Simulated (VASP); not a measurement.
A run of VASP 6.6.1 is set up as follows.

INCAR

```
SYSTEM = BeGaTeP
PREC = Accurate
ENCUT = 520
EDIFF = 1E-6
ISMEAR = 0
SIGMA = 0.03
LREAL = .FALSE.
LASPH = .TRUE.
NELM = 120
ALGO = Normal
ISIF = 2
LWAVE = .FALSE.
LCHARG = .FALSE.
GGA = PE
NBANDS = 36
GGA_COMPAT = .FALSE.
```

Contents of KPOINTS:

```
regular mesh
0
G
  6 6 4
  0 0 0
```

The input POSCAR:

```
BeGaTeP
1.0
    3.8937583264      0.0000000000      0.0000000000
    0.0000000000      5.5066058190      0.0000000000
    0.0000000000      0.0000000000      7.8889789552
Ga P Be Te
2 2 2 2
Direct
    0.0000000000      0.0260184284      0.0180516552
    0.5000000000      0.5260184284      0.2287291198
    0.5000000000      0.2665519334     -0.0094680777
    0.0000000000      0.7665519334      0.2562488527
    0.0000000000     -0.0253607641      0.4834992368
    0.5000000000      0.4746392359      0.7632815382
    0.5000000000      0.2327904023      0.5024516059
    0.0000000000      0.7327904023      0.7443291691
```

Potentials or basis: VASP PAW PBE potentials, release 64 (Ga_d, P, Be, Te).

Command:

```console
$ cat potpaw_PBE.64/Ga_d/POTCAR potpaw_PBE.64/P/POTCAR potpaw_PBE.64/Be/POTCAR potpaw_PBE.64/Te/POTCAR > POTCAR
$ mpirun -np 1 vasp_std > vasp.out
```

(1) Predict the band gap on the k mesh.

(2) What does it give for the pressure?

(3) What does it give for the largest force?

Results:

(1) 1.56 eV (least direct gap 1.59 eV).

(2) 2.0 GPa.

(3) 0.020 eV/Å.

Caveat: spin-orbit coupling is left out, which moves the levels of the heavy elements.

The PBE single point behind this (8 atoms in its input) took 6.2 min of wall time on one MPI rank of Intel Xeon 8481C. The host was shared with other jobs, which can slow a run.
